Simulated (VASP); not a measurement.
Input of a VASP 6.6.1 run:

The input INCAR:

```
  ALGO = Normal
  EDIFF = 1E-8
  ENCUT = 520
  GGA = PE
  ISIF = 2
  ISMEAR = -1
  LASPH = True
  LCHARG = False
  LEFG = True
  LREAL = False
  LWAVE = False
  NBANDS = 14
  NELM = 60
  PREC = Accurate
  SIGMA = 0.05
```

Contents of KPOINTS:

```
k-points
0
Gamma
  13 13 7
```

Contents of POSCAR:

```
Na
1.0
    3.7670009976      0.0000000000      0.0000000000
   -1.8835004988      3.2623185600      0.0000000000
    0.0000000000      0.0000000000      6.1540000000
Na
2
Direct
    0.3333333333      0.6666666667      0.2500000000
    0.6666666667      0.3333333333      0.7500000000
```

Potentials or basis: VASP PAW PBE potentials, release 64 (Na_pv).

Command:

```console
$ cat potpaw_PBE.64/Na_pv/POTCAR > POTCAR
$ mpirun -np 1 vasp_std > vasp.out
```

Problem. What does it give for the band gap on the k mesh?

Solution. Zero (bands 7 and 8 overlap by 3.34 eV).

Problem. What does it give for the pressure?

Solution. -0.1 GPa.

Stress tensor (GPa, compression positive):
```
-0.19  0.00  0.00
 0.00 -0.19  0.00
 0.00  0.00 -0.07
```

Caveat: without QUAD_EFG the Cq values of the log hold for a quadrupole moment of 1 mb, not for the nuclei.

Run time: the VASP run behind this (2 atoms in its input) took 47 s (wall time) on one MPI rank of virtual AMD Turin. The host was shared, so the time is rough.
